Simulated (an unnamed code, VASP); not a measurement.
B2O: VASP beside the unnamed code

File INCAR:

```
ALGO     = Fast           # electronic algorithm
EDIFF    = 1E-6           # SCF threshold, eV
ENCUT    = 520            # plane-wave cutoff, eV
GGA      = PE             # functional
ISIF     = 2              # what is computed and relaxed
ISMEAR   = 0              # smearing method
IVDW     = 12             # dispersion correction
LASPH    = True           # aspherical terms in the spheres
LCHARG   = True           # write CHGCAR
LELF     = True           # ELF
LREAL    = False          # projectors in reciprocal space
LVHAR    = True         
LWAVE    = False          # write WAVECAR
NBANDS   = 21             # bands
NELM     = 100            # most SCF steps
PREC     = Accurate       # precision mode
SIGMA    = 0.15           # smearing width, eV
```

The input KPOINTS:

```
k-points
0
Gamma
  21 21 6
```

The input POSCAR:

```
B2O
1.0
    2.5429963661      0.0000000000      0.0000000000
   -1.2714981830      2.2022994547      0.0000000000
    0.0000000000      0.0000000000      8.9210855518
B O
4 2
Direct
    0.0000000000      0.0000000000      0.4099026039
    0.0000000000      0.0000000000      0.5900973961
    0.6666666667      0.3333333333      0.0293462865
    0.3333333333      0.6666666667      0.9706537135
    0.6666666667      0.3333333333      0.3525784977
    0.3333333333      0.6666666667      0.6474215023
```

Input for the unnamed code:

```yaml
crystal:
  lattice:
    - [2.5429963661, 0.0, 0.0]
    - [-1.271498183, 2.2022994547, 0.0]
    - [0.0, 0.0, 8.9210855518]
  atoms:
    - { symbol: B, position: [0.0, 0.0, 0.4099026039] }
    - { symbol: B, position: [0.0, 0.0, 0.5900973961] }
    - { symbol: B, position: [0.6666666667, 0.3333333333, 0.0293462865] }
    - { symbol: B, position: [0.3333333333, 0.6666666667, 0.9706537135] }
    - { symbol: O, position: [0.6666666667, 0.3333333333, 0.3525784977] }
    - { symbol: O, position: [0.3333333333, 0.6666666667, 0.6474215023] }
basis:
  ecutwfc: 520.0
kpoints:
  mp_grid: { grid: [21, 21, 6] }
hamiltonian:
  xc: pbe
  dispersion: d3bj
scf:
  occupations: { method: gaussian, width: 0.15 }
output:
  forces: true
  stress: true
  eigenvalues: true
```

Alike in both runs: task single point; functional PBE; dispersion D3(BJ); k mesh 21 × 21 × 6; occupations gaussian, width 0.15 eV; no spin polarisation.

|  | VASP | unnamed code |
| --- | --- | --- |
| version | VASP 6.6.1 | unnamed code |
| potentials or method | VASP PAW PBE potentials, release 64 (B, O) | scalar-relativistic, plane waves, PAW |
| plane-wave cutoff (eV) | 520 | 520 |
| valence electrons in the cell | 24 | 24 |

```csv
,VASP,unnamed code,unnamed code less VASP
gap on the k mesh at the Fermi level (eV),none,none,-
pressure (GPa),11.7,11.4,-0.32
"traceless stress, the component that is largest in VASP (GPa)",8.46,8.93,+0.474
rms of the force components (eV/Å),0.670,0.664,-0.0063
```

Atom by atom the forces differ by 0.010 eV/Å (rms over components). A gap of «none» marks a metal or a gap that the smearing closes.

Cost of the runs:

|  | VASP | unnamed code |
| --- | --- | --- |
| wall time | not given | 8.7 s |
| run on | 1 core | 2 threads |
| processor | virtual AMD Turin | Arm Neoverse V1 |
| launch command | `mpirun -np 1 vasp_std > vasp.out` | `dft run input.yaml --threads 2 --pin off --max-ram 4096MiB --backend cpu --events-out ev --progress --plain --runs-dir out` |

Each run was timed once on a shared host, so it is rough. A time includes anything else that the run computed. The unnamed code was a development build.
